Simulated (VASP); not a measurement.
The system is BN.

```xyz
2
Lattice="0.0000 1.8048 1.8048 1.8048 0.0000 1.8048 1.8048 1.8048 0.0000" Properties=species:S:1:pos:R:3 pbc="T T T"
B     0.0000    0.0000    0.0000
N     0.9024    0.9024    0.9024
```

Base run:

```yaml
Program: VASP 6.6.1
Functional: PBE0
Potentials_or_basis: VASP PAW PBE potentials, release 64 (B, N)
Cutoff: 520 eV
k_mesh: 8 × 8 × 8
Occupations: gaussian, width 0.01 eV
Spin: no spin polarisation
```

Its results: band gap on the k mesh 6.55 eV (least direct gap 11.35 eV); pressure -3.9 GPa.

Task: The run is repeated on the same cell with these changes: functional from PBE0 to HF; share of exact exchange from 0.25 to 1. What comes out?

Result: Band gap on the k mesh 13.75 eV (least direct gap 19.44 eV); pressure -3.4 GPa.

Caveats: the cell stands under tension; the PAW data sets were made with another functional, which shifts forces and pressure a little.

A k mesh can miss the band edges.

Wall times with 2 atoms in the input: PBE0 single point, 21 min; HF single point, 32 min. They ran on one MPI rank of AMD EPYC 7R43 (Zen 3). Launch command: `mpirun -np 1 vasp_std > vasp.out`. Each time covers all that its run computed. The hosts were shared with other jobs.
